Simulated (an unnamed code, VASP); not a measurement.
Two plane-wave programs on Si16O

```xyz
17
Lattice="0.0000 5.4300 5.4300 5.4300 0.0000 5.4300 5.4300 5.4300 0.0000" Properties=species:S:1:pos:R:3 pbc="T T T"
Si    0.0199   -0.0447   -0.0207
Si    1.2931    1.3848    1.3286
Si    2.5053    2.7873   -0.0733
Si    4.2226    3.8260    1.2077
Si    2.8501    0.1345    2.5795
Si    4.1002    1.3850    4.1370
Si    5.5023    2.7869    2.9249
Si    6.9282    4.2135    3.9300
Si    0.0171    2.7321    2.7572
Si    1.4474    4.1629    3.9778
Si    2.7940    5.5096    2.6283
Si    4.2202    6.9352    4.3184
Si    2.6703    2.7356    5.4084
Si    4.1003    4.0079    6.7581
Si    5.5026    5.2202    5.3567
Si    6.5419    6.9375    6.6377
O     4.9448    7.6596    5.9147
```

Alike in both runs: functional PBE; dispersion D3(BJ); k mesh 2 × 2 × 2; occupations fermi-dirac, width 0.05 eV; collinear spin.

The unnamed code relaxed the structure, and its values are those at the end. VASP's run is a single point on that final structure, the one shown.

|  | VASP | unnamed code |
| --- | --- | --- |
| version | VASP 6.6.1 | unnamed code |
| potentials or method | VASP PAW PBE potentials, release 64 (Si, O) | scalar-relativistic, plane waves, PAW |
| plane-wave cutoff (eV) | 520 | 420 |
| valence electrons in the cell | 70 | 70 |

The unnamed code gave:

```
rms of the force components (eV/Å) : 0.012
net moment per atom (μB)           : 0.00
```

Problem. Estimate VASP's values.

Solution. rms of the force components (eV/Å): 0.013; net moment per atom (μB): 0.00.

The unnamed code's warnings: dispersion switch in reach, relaxed geometry near dispersion switch, seeded moment not kept.

The k mesh is coarse, so the values compare programs but aren't converged.

Cost of the runs:

- unnamed code: 297 s of wall time on 1 thread of an Arm Neoverse N1, started by `dft run input.yaml --threads 1 --pin off --max-ram 3072MiB --backend cpu --events-out ev --progress --plain --runs-dir out`.

Each time is that of a single run on a shared host, so it is rough. The unnamed code's time covers its whole relaxation, of 10 steps. The unnamed code was a development build.
